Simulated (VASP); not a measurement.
Input of a VASP 6.6.1 run:

INCAR

```
PREC = Accurate ; ENCUT = 600
EDIFF = 1E-6 ; ISMEAR = 0
SIGMA = 0.15 ; LREAL = F
LASPH = T ; NELM = 120
ALGO = Normal ; ISIF = 2
LWAVE = F ; LCHARG = F
GGA = PE ; NBANDS = 26
GGA_COMPAT = F
```

Contents of KPOINTS:

```
Automatic mesh
0
Gamma
  4 4 4
```

POSCAR

```
Ta2SiN2
1.0
   -2.1359749039      2.1359749039      3.5119659678
    2.1359749039     -2.1359749039      3.5119659678
    2.1359749039      2.1359749039     -3.5119659678
Ta Si N
2 1 2
Direct
    0.7500000000      0.2500000000      0.5000000000
    0.2500000000      0.7500000000      0.5000000000
    0.0000000000      0.0000000000      0.0000000000
    0.7189687415      0.7189687415      0.0000000000
    0.2810312585      0.2810312585      0.0000000000
```

Potentials or basis: VASP PAW PBE potentials, release 64 (Ta_pv, Si, N).

Run with:

```bash
$ cat potpaw_PBE.64/Ta_pv/POTCAR potpaw_PBE.64/Si/POTCAR potpaw_PBE.64/N/POTCAR > POTCAR
$ mpirun -np 1 vasp_std > vasp.out
```

(1) What does it give for the band gap on the k mesh?

(2) Predict the pressure.

(3) Predict the largest force.

Results:

(1) zero (bands 18 and 19 overlap by 2.34 eV).

(2) 0.4 GPa.

(3) 0.014 eV/Å.

Caveat: the k points lie up to 0.43 Å⁻¹ apart, too coarse for converged energies and pressures of a metal; spin-orbit coupling is left out, which moves the levels of the heavy elements.

Timing: the PBE single point behind this (5 atoms in its input) took 43 s of wall time on one MPI rank of Intel Xeon 8481C. The host was shared with other jobs, which can slow a run.
